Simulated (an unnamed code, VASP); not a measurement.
Two plane-wave programs on SiS2

```
Si S
1.0
     1.64028    0.97820    6.00994
    -1.58625    0.88463    6.00994
    -0.05402   -1.86284    6.00994
Si S
1 2
Direct
  0.22208 0.88894 0.88898
  0.62628 0.29657 0.29602
  0.81831 0.48116 0.48166
```

Change from the starting cell: shear_xy strain +5.8%.

Alike in both runs: task single point; functional r2SCAN; k mesh 10 × 10 × 10; no spin polarisation.

|  | VASP | unnamed code |
| --- | --- | --- |
| version | VASP 6.6.1 | unnamed code |
| potentials or method | VASP PAW PBE potentials, release 64 (Si, S) | plane waves, PAW |
| plane-wave cutoff (eV) | 520 | 500 |
| occupations | gaussian, width 0.01 eV | fixed |
| valence electrons in the cell | 16 | 16 |

```csv
,VASP,unnamed code,unnamed code less VASP
gap on the k mesh at the Fermi level (eV),0.98,0.98,+0.004
pressure (GPa),5.3,5.6,+0.24
"traceless stress, the component that is largest in VASP (GPa)",-5.39,-5.39,-0.005
rms of the force components (eV/Å),0.034,0.023,-0.0108
```

VASP's potentials were made for PBE, not for r2SCAN. Atom by atom the forces differ by 0.011 eV/Å (rms over components).
